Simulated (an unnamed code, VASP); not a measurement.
# Two plane-wave programs on YNbTl

File INCAR:

```
ALGO     = Normal         # electronic algorithm
EDIFF    = 1E-7           # SCF threshold, eV
ENCUT    = 520            # plane-wave cutoff, eV
GGA      = PE             # functional
ISIF     = 2              # what is computed and relaxed
ISMEAR   = 0              # smearing method
LASPH    = T              # aspherical terms in the spheres
LCHARG   = F              # write CHGCAR
LREAL    = F              # projectors in reciprocal space
LWAVE    = F              # write WAVECAR
NBANDS   = 46             # bands
NELM     = 80             # most SCF steps
PREC     = Accurate       # precision mode
SIGMA    = 0.1            # smearing width, eV
```

Contents of KPOINTS:

```
k-points
0
Gamma
  4 4 2
```

File POSCAR:

```
YNbTl
1.0
    4.5367324200      0.0000000000      0.0000000000
    0.0000000000      4.5367324200      0.0000000000
    0.0000000000      0.0000000000      7.5706344200
Y Nb Tl
2 2 2
Direct
    0.5000000000      0.0000000000      0.6821301000
    0.0000000000      0.5000000000      0.3178699000
    0.0000000000      0.0000000000      0.0000000000
    0.5000000000      0.5000000000      0.0000000000
    0.5000000000      0.0000000000      0.1677390300
    0.0000000000      0.5000000000      0.8322609700
```

Input for the unnamed code:

```yaml
crystal:
  lattice:
    - [4.53673242, 0.0, 0.0]
    - [0.0, 4.53673242, 0.0]
    - [0.0, 0.0, 7.57063442]
  atoms:
    - { symbol: "Y", position: [0.5, 0.0, 0.6821301] }
    - { symbol: "Y", position: [0.0, 0.5, 0.3178699] }
    - { symbol: Nb, position: [0.0, 0.0, 0.0] }
    - { symbol: Nb, position: [0.5, 0.5, 0.0] }
    - { symbol: Tl, position: [0.5, 0.0, 0.16773903] }
    - { symbol: Tl, position: [0.0, 0.5, 0.83226097] }
basis:
  ecutwfc: 420
kpoints:
  mp_grid: { grid: [4, 4, 2] }
hamiltonian:
  xc: pbe
scf:
  occupations: { method: gaussian, width: 0.1 }
  lower_state_search: "off"
output:
  forces: true
  stress: true
  eigenvalues: true
```

Change from the starting cell: species swapped into the PrSiRu type (P4/nmm, No. 129).

Alike in both runs: task single point; functional PBE; k mesh 4 × 4 × 2; occupations gaussian, width 0.1 eV; no spin polarisation.

|  | VASP | unnamed code |
| --- | --- | --- |
| version | VASP 6.6.1 | unnamed code |
| potentials or method | VASP PAW PBE potentials, release 64 (Y_sv, Nb_sv, Tl_d) | scalar-relativistic, plane waves, PAW |
| plane-wave cutoff (eV) | 520 | 420 |
| valence electrons in the cell | 74 | 74 |

|  | VASP | unnamed code | unnamed code less VASP |
| --- | --- | --- | --- |
| gap on the k mesh at the Fermi level (eV) | none | none | - |
| pressure (GPa) | 13.3 | 13.4 | +0.12 |
| traceless stress, the component that is largest in VASP (GPa) | -3.80 | -3.80 | +0.001 |
| rms of the force components (eV/Å) | 1.842 | 1.846 | +0.0045 |

Atom by atom the forces differ by 0.005 eV/Å (rms over components). A gap of «none» marks a metal or a gap that the smearing closes. The functional is the same, so the differences come from potentials, cutoffs and numerics.

The k mesh is coarse, so the values compare programs but aren't converged. Spin-orbit coupling is off throughout.

Time and hardware:

- unnamed code: 3.9 s of wall time on 1 thread of an Arm Neoverse V2, started by `dft run input.yaml --threads 1 --pin off --max-ram 2560MiB --backend cpu --events-out ev --progress --plain --runs-dir out`.

Each run was timed once on a shared host, so it is rough. A run may also have computed things that aren't shown. The unnamed code was a development build.
